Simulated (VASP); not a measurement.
# Be (R32) in VASP: a series of runs

Runs on Be. Level: PBE. Tasks: single point.

All numbers are computed with VASP 6.6.1; they aren't measurements. Logs are shortened: lines on timing, memory, paths and dates and some standing lists are left out, and cuts for length are marked.

## 1. The cell of the first run

Symmetry: R32, No. 155, trigonal system. Conventional cell: a = 5.999 Å, b = 5.999 Å, c = 6.310 Å, α = 90.00°, β = 90.00°, γ = 120.00°. Be (site symmetry 2) has 12 Be at 2.12 to 2.41 Å within 2.8 Å. Within 2.8 Å of Be (site symmetry 2) lie 12 Be at 2.12 to 2.43 Å. Be (site symmetry 3) has 12 Be at 2.15 to 2.43 Å within 2.8 Å.

The cell was generated, and may not be a known phase.

## 2. Single point, PBE

INCAR reads:

```
SYSTEM = Be
PREC     = Accurate       ! precision mode
ENCUT    = 520            ! plane-wave cutoff, eV
EDIFF    = 1E-6           ! SCF threshold, eV
ISMEAR   = 0              ! smearing method
SIGMA    = 0.1            ! smearing width, eV
LREAL    = .FALSE.        ! projectors in reciprocal space
LASPH    = .TRUE.         ! aspherical terms in the spheres
NELM     = 80             ! most SCF steps
ALGO     = Fast           ! electronic algorithm
ISIF     = 2              ! what is computed and relaxed
LWAVE    = .FALSE.        ! write WAVECAR
LCHARG   = .TRUE.         ! write CHGCAR
GGA      = PE             ! functional
LELF     = .TRUE.         ! ELF
LVHAR    = .TRUE.       
NBANDS   = 18             ! bands
```

KPOINTS reads:

```
regular mesh
0
G
  6 6 6
  0 0 0
```

POSCAR reads:

```
Be
1.0
    2.9995170000      1.7317719000      2.1031720000
   -2.9995170000      1.7317719000      2.1031720000
    0.0000000000     -3.4635439000      2.1031720000
Be
8
Direct
    0.8074740000      0.1925260000      0.5000000000
    0.6956660000      0.3043340000      0.0000000000
    0.2540050000      0.2540050000      0.2540050000
    0.1925260000      0.5000000000      0.8074740000
    0.5000000000      0.8074740000      0.1925260000
    0.7459950000      0.7459950000      0.7459950000
    0.0000000000      0.6956660000      0.3043340000
    0.3043340000      0.0000000000      0.6956660000
```

Potentials or basis: VASP PAW PBE potentials, release 64 (Be).

The run is started by

```sh
$ cat potpaw_PBE.64/Be/POTCAR > POTCAR
$ mpirun -np 1 vasp_std > vasp.out
```

OUTCAR:

```text
SYSTEM = Be
   PREC = Accurate
   ENCUT = 520
   EDIFF = 1E-6
   ISMEAR = 0
   LREAL = .FALSE.
   LASPH = .TRUE.
   NELM = 80
   ISIF = 2
   GGA = PE

 ion  position               nearest neighbor table
   1  0.807  0.193  0.500-   4 2.12   5 2.12   2 2.13   2 2.13   6 2.15   3 2.15   8 2.32   7 2.32
                             7 2.35   8 2.35
   2  0.696  0.304  0.000-   7 2.12   8 2.12   1 2.13   1 2.13   6 2.15   3 2.15   4 2.32   5 2.32
                             5 2.35   4 2.35
   3  0.254  0.254  0.254-   2 2.15   8 2.15   7 2.15   1 2.15   4 2.15   5 2.15
   4  0.193  0.500  0.807-   1 2.12   5 2.12   8 2.13   8 2.13   3 2.15   6 2.15   2 2.32   7 2.32
                             2 2.35   7 2.35
   5  0.500  0.807  0.193-   1 2.12   4 2.12   7 2.13   7 2.13   6 2.15   3 2.15   2 2.32   8 2.32
                             2 2.35   8 2.35
   6  0.746  0.746  0.746-   2 2.15   7 2.15   8 2.15   1 2.15   5 2.15   4 2.15
   7  0.000  0.696  0.304-   2 2.12   8 2.12   5 2.13   5 2.13   6 2.15   3 2.15   1 2.32   4 2.32
                             1 2.35   4 2.35
   8  0.304  0.000  0.696-   2 2.12   7 2.12   4 2.13   4 2.13   3 2.15   6 2.15   1 2.32   5 2.32
                             1 2.35   5 2.35

  LATTYP: Found a trigonal (rhomboedric) cell.
 ALAT       =     4.0520943731
 COS(alpha) =    -0.0959066074

  Lattice vectors:

 A1 = (   2.9995170000,   1.7317719000,   2.1031720000)
 A2 = (  -2.9995170000,   1.7317719000,   2.1031720000)
 A3 = (   0.0000000000,  -3.4635439000,   2.1031720000)

Analysis of symmetry for initial positions (statically):
=====================================================================
 Subroutine PRICEL returns:
 Original cell was already a primitive cell.

 Routine SETGRP: Setting up the symmetry group for a
 trigonal (rhombohedral) supercell.

 Subroutine GETGRP returns: Found  6 space group operations
 (whereof  6 operations were pure point group operations)
 out of a pool of 12 trial point group operations.

The static configuration has the point symmetry D_3 .

Analysis of symmetry for dynamics (positions and initial velocities):
=====================================================================
 Subroutine PRICEL returns:
 Original cell was already a primitive cell.

 Routine SETGRP: Setting up the symmetry group for a
 trigonal (rhombohedral) supercell.

 Subroutine GETGRP returns: Found  6 space group operations
 (whereof  6 operations were pure point group operations)
 out of a pool of 12 trial point group operations.

The dynamic configuration has the point symmetry D_3 .

 Subroutine INISYM returns: Found  6 space group operations
 (whereof  6 operations are pure point group operations),
 and found     1 'primitive' translations

----------------------------------------------------------------------------------------

                                     Primitive cell

  volume of cell :      65.5493

  direct lattice vectors                    reciprocal lattice vectors
     2.999517000  1.731771900  2.103172000     0.166693504  0.096240540  0.158490764
    -2.999517000  1.731771900  2.103172000    -0.166693504  0.096240540  0.158490764
     0.000000000 -3.463543900  2.103172000     0.000000000 -0.192481081  0.158490759

  length of vectors
     4.052094348  4.052094348  4.052094373     0.249335694  0.249335694  0.249335692

  position of ions in fractional coordinates (direct lattice)
     0.807474000  0.192526000  0.500000000
     0.695666000  0.304334000  0.000000000
     0.254005000  0.254005000  0.254005000
     0.192526000  0.500000000  0.807474000
     0.500000000  0.807474000  0.192526000
     0.745995000  0.745995000  0.745995000
     1.000000000  0.695666000  0.304334000
     0.304334000  1.000000000  0.695666000

  ion indices of the primitive-cell ions
   primitive index   ion index
                 1           1
                 2           2
                 3           3
                 4           4
                 5           5
                 6           6
                 7           7
                 8           8

----------------------------------------------------------------------------------------

 KPOINTS: regular mesh

Automatic generation of k-mesh.
 Grid dimensions read from file:
 generate k-points for:    6    6    6

 Generating k-lattice:

  Cartesian coordinates                     Fractional coordinates (reciprocal lattice)
     0.027782251  0.016040090  0.026415127     0.166666667 -0.000000000  0.000000000
    -0.027782251  0.016040090  0.026415127    -0.000000000  0.166666667  0.000000000
     0.000000000 -0.032080180  0.026415127     0.000000000  0.000000000  0.166666667

  Length of vectors
     0.041555949  0.041555949  0.041555949

  Shift w.r.t. Gamma in fractional coordinates (k-lattice)
     0.000000000  0.000000000  0.000000000

 Subroutine IBZKPT returns following result:
 ===========================================

 Found     32 irreducible k-points:

 Following reciprocal coordinates:
            Coordinates               Weight
  0.000000  0.000000  0.000000      1.000000
  0.166667 -0.000000  0.000000      6.000000
  0.333333 -0.000000 -0.000000      6.000000
  0.500000  0.000000  0.000000      3.000000
  0.166667  0.166667  0.000000      6.000000
  0.333333  0.166667  0.000000     12.000000
[... 16 lines left out ...]
  0.500000  0.500000  0.166667      6.000000
 -0.333333  0.500000  0.166667     12.000000
 [... further k-points ...]
   k-points           NKPTS =     32   k-points in BZ     NKDIM =     32   number of bands    NBANDS=     18
   number of dos      NEDOS =    301   number of ions     NIONS =      8
   total plane-waves  NPLWV =  27000
   dimension x,y,z NGX =    30 NGY =   30 NGZ =   30
   dimension x,y,z NGXF=    60 NGYF=   60 NGZF=   60
   ions per type =               8
   NGX,Y,Z   is equivalent  to a cutoff of  12.31, 12.31, 12.31 a.u.
   NGXF,Y,Z  is equivalent  to a cutoff of  24.62, 24.62, 24.62 a.u.
 SYSTEM =  Be
   PREC   = accura    normal or accurate (medium, high low for compatibility)
   ISTART =      0    job   : 0-new  1-cont  2-samecut
   ICHARG =      2    charge: 1-file 2-atom 10-const
   ISPIN  =      1    spin polarized calculation?
   LNONCOLLINEAR =      F non collinear calculations
   LSORBIT =      F    spin-orbit coupling
   LASPH  =      T    aspherical Exc in radial PAW
   ENCUT  =  520.0 eV  38.22 Ry    6.18 a.u.   7.53  7.53  7.53*2*pi/ulx,y,z
   NELM   =     80;   NELMIN=  2; NELMDL= -5     # of ELM steps
   EDIFF  = 0.1E-05   stopping-criterion for ELM
   LREAL  =      F    real-space projection
   EDIFFG = 0.1E-04   stopping-criterion for IOM
   NSW    =      0    number of steps for IOM
   IBRION =     -1    ionic relax: 0-MD 1-quasi-New 2-CG
   NFREE  =      0    steps in history (QN), initial steepest desc. (CG)
   ISIF   =      2    stress and relaxation
   ISYM   =      2    0-nonsym 1-usesym 2-fastsym
   POTIM  = 0.5000    time-step for ionic-motion
   TEBEG  =    0.0;   TEEND  =   0.0 temperature during run
   PSTRESS=    0.0 pullay stress
   NELECT =      16.0000    total number of electrons
   NUPDOWN=      -1.0000    fix difference up-down
   EMIN   =  10.00;   EMAX   =-10.00  energy-range for DOS
   EFERMI =   0.00;   METHOD = LEGACY
   ISMEAR =     0;   SIGMA  =   0.10  broadening in eV -4-tet -1-fermi 0-gaus
   EFERMI_NEDOS =   21; number of points for ismear=-14 and -15
   IALGO  =     68    algorithm
   IMIX   =      4    mixing-type and parameters
     AMIX     =   0.40;   BMIX     =  1.00
     AMIX_MAG =   1.60;   BMIX_MAG =  1.00
  volume/ion in A,a.u.               =       8.19        55.29
  Fermi-wavevector in a.u.,A,eV,Ry     =   1.023117  1.933412 14.242160  1.046769
  Thomas-Fermi vector in A             =   2.156834
   LORBIT       =      0    0 simple, 1 ext, 2 COOP (PROOUT), +10 PAW based schemes
   GGA     = PE    functional components
   LHFCALC =     F    Hartree Fock is set to
   AEXX    =    0.0000 exact exchange contribution
   IVDW    =     0    specifies the selected vdW correction
   LEPSILON=     F    determine dielectric tensor
   LRPA    =     F    only Hartree local field effects (RPA)
 non-spin polarized calculation
 RMM-DIIS sequential band-by-band and
 Gauss-broadening in eV      SIGMA  =   0.10
  energy-cutoff  :      520.00
  volume of cell :       65.55
 maximum number of plane-waves:      1799
   NGX = 15   NGY = 15   NGZ = 15

 number of electron      16.0000000 magnetization

 Free energy of the ion-electron system (eV)
  ---------------------------------------------------
  ext. energy  EPLUGINS =         0.00000000
  ---------------------------------------------------
  free energy    TOTEN  =       -29.84492143 eV

  energy without entropy =      -29.84432107  energy(sigma->0) =      -29.84462125

 E-fermi :   6.4466     XC(G=0): -10.4576

 val. band max:        6.2319651157   @ k =   0.1667   0.1667   0.0000
 cond. band min:       6.4481628989   @ k =   0.3333   0.3333   0.3333
 fundamental gap:      0.2161977833
 Fermi energy:         6.4466448378

 k-point     1 :       0.0000    0.0000    0.0000
  band No.  band energies     occupation
      1      -4.4287      2.00000
      2       1.4038      2.00000
      3       1.4038      2.00000
      4       2.7095      2.00000
      5       3.0536      2.00000
      6       3.0536      2.00000
[... 10 lines left out ...]
     17      12.9441      0.00000
     18      13.2842      0.00000

 k-point     2 :       0.1667   -0.0000    0.0000
  band No.  band energies     occupation
      1      -4.2372      2.00000
      2       0.2541      2.00000
      3       1.5689      2.00000
      4       2.3641      2.00000
      5       3.1770      2.00000
      6       3.3153      2.00000
[... 10 lines left out ...]
     17      14.5606      0.00000
     18      14.5758      0.00000
[... 442 lines left out ...]
 k-point    24 :      -0.3333    0.5000    0.1667
  band No.  band energies     occupation
      1      -1.9509      2.00000
      2      -1.7034      2.00000
      3       0.0990      2.00000
      4       1.2268      2.00000
      5       2.3715      2.00000
      6       3.2293      2.00000
[... 10 lines left out ...]
     17      15.2057      0.00000
     18      15.6953      0.00000

 [... further k-points ...]
[... 5 lines left out ...]
  --------------------------------------------------------------------------------------
  -------------------------------------------------------------------------------------
  Total        0.1088116      0.1088116     -0.0864539      0.0000000      0.0000000      0.0000000
  in kB        2.6596086      2.6596085     -2.1131340      0.0000000      0.0000000      0.0000000
  external PRESSURE =       1.0686944 kB  Pullay stress =       0.0000000 kB

 VOLUME and BASIS-vectors are now :
 -----------------------------------------------------------------------------
  energy-cutoff  :      520.00
  volume of cell :       65.55
      direct lattice vectors                 reciprocal lattice vectors
     2.999517000  1.731771900  2.103172000     0.166693504  0.096240540  0.158490764
    -2.999517000  1.731771900  2.103172000    -0.166693504  0.096240540  0.158490764
     0.000000000 -3.463543900  2.103172000     0.000000000 -0.192481081  0.158490759

 POSITION                                       TOTAL-FORCE (eV/Angst)
 -----------------------------------------------------------------------------------
      1.84455     -0.00000      3.15476         0.004836      0.000000      0.000000
      1.17381      1.73177      2.10317        -0.008853      0.000000      0.000000
      0.00000     -0.00000      1.60265        -0.000000      0.000000     -0.002287
     -0.92227     -1.59742      3.15476        -0.002418     -0.004188      0.000000
     -0.92227      1.59742      3.15476        -0.002418      0.004188      0.000000
      0.00000     -0.00000      4.70687        -0.000000     -0.000000      0.002287
     -2.08666      0.15066      2.10317         0.004426     -0.007667      0.000000
      0.91286     -1.88243      2.10317         0.004426      0.007667      0.000000
 -----------------------------------------------------------------------------------
    total drift:                               -0.000000     -0.000000     -0.000000

  FREE ENERGIE OF THE ION-ELECTRON SYSTEM (eV)
  ---------------------------------------------------
  free  energy   TOTEN  =       -29.8449214306 eV

  energy  without entropy=      -29.8443210673  energy(sigma->0) =      -29.84462125
```

Run time: 57 s. Hardware: 1 thread of Intel Xeon 8259CL, shared host; peak memory 0.17 GiB.

Results:

```yaml
Free_energy: -29.8449 eV
Pressure: 0.1 GPa
Largest_force: 0.009 eV/Å
Band_gap_on_the_k_mesh: zero (bands 8 and 9 overlap by 1.93 eV)
```

Forces in eV/Å, atoms in the order of the input:
```
Be   0.005  0.000  0.000
Be  -0.009  0.000  0.000
Be   0.000  0.000 -0.002
Be  -0.002 -0.004  0.000
Be  -0.002  0.004  0.000
Be   0.000  0.000  0.002
Be   0.004 -0.008  0.000
Be   0.004  0.008  0.000
```

Stress tensor (GPa, compression positive):
```
 0.27  0.00  0.00
 0.00  0.27  0.00
 0.00  0.00 -0.21
```

## 3. Single point, PBE

INCAR reads:

```
PREC = Accurate
ENCUT = 520
EDIFF = 1E-6
ISMEAR = 0
SIGMA = 0.2
LREAL = False
LASPH = True
NELM = 80
ALGO = Normal
ISIF = 2
LWAVE = False
LCHARG = False
GGA = PE
NBANDS = 18
```

KPOINTS reads:

```
Automatic mesh
0
Gamma
  6 6 6
```

POSCAR reads:

```
Be
1.0
    3.0003643729      1.7322611617      2.1020825780
   -3.0003643729      1.7322611617      2.1020825780
    0.0000000000     -3.4645223734      2.1020825368
Be
8
Direct
    0.8074666587      0.1925333413      0.5000000000
    0.6955903690      0.3044096310      0.0000000000
    0.2539251852      0.2539251852      0.2539251852
    0.1925333413      0.5000000000      0.8074666587
    0.5000000000      0.8074666587      0.1925333413
    0.7460748148      0.7460748148      0.7460748148
    0.0000000000      0.6955903690      0.3044096310
    0.3044096310      0.0000000000      0.6955903690
```

Potentials or basis: VASP PAW PBE potentials, release 64 (Be).

The run is started by

```sh
$ cat potpaw_PBE.64/Be/POTCAR > POTCAR
$ mpirun -np 1 vasp_std > vasp.out
```

Wall time 46 s (1 thread of Intel Xeon 8259CL, shared host); peak memory 0.17 GiB.

Results (log left out):

```yaml
Free_energy: -29.8465 eV
Pressure: 0.1 GPa
Largest_force: 0.008 eV/Å
Band_gap_on_the_k_mesh: zero (bands 8 and 9 overlap by 1.93 eV)
```

Forces on the atoms (eV/Å):
```
Be   0.005  0.000  0.000
Be  -0.008  0.000  0.000
Be   0.000  0.000 -0.002
Be  -0.002 -0.004  0.000
Be  -0.002  0.004  0.000
Be   0.000  0.000  0.002
Be   0.004 -0.007  0.000
Be   0.004  0.007  0.000
```

Stress tensor (GPa, compression positive):
```
0.16 0.00 0.00
0.00 0.16 0.00
0.00 0.00 0.01
```

Levels at points of the mesh, in eV from the Fermi level:
```tsv
k point	band 4	band 5	band 6	band 7	band 8	band 9	band 10	band 11	band 12	band 13
(0.00, 0.00, 0.00)	-3.75	-3.41	-3.41	-3.15	0.34	0.34	0.75	0.75	4.55	6.00
(0.50, 0.00, 0.00)	-3.71	-3.01	-2.96	-2.49	-2.47	0.78	0.85	4.20	4.20	4.99
(0.50, 0.50, 0.00)	-7.06	-3.45	-2.05	-1.48	-1.11	0.70	1.58	2.02	3.93	6.40
(0.50, 0.50, 0.50)	-6.20	-5.89	-5.87	-4.61	-4.57	7.13	7.13	7.16	7.16	7.56
```

The gap in the log of VASP goes by the Fermi energy; the results here count the filled bands.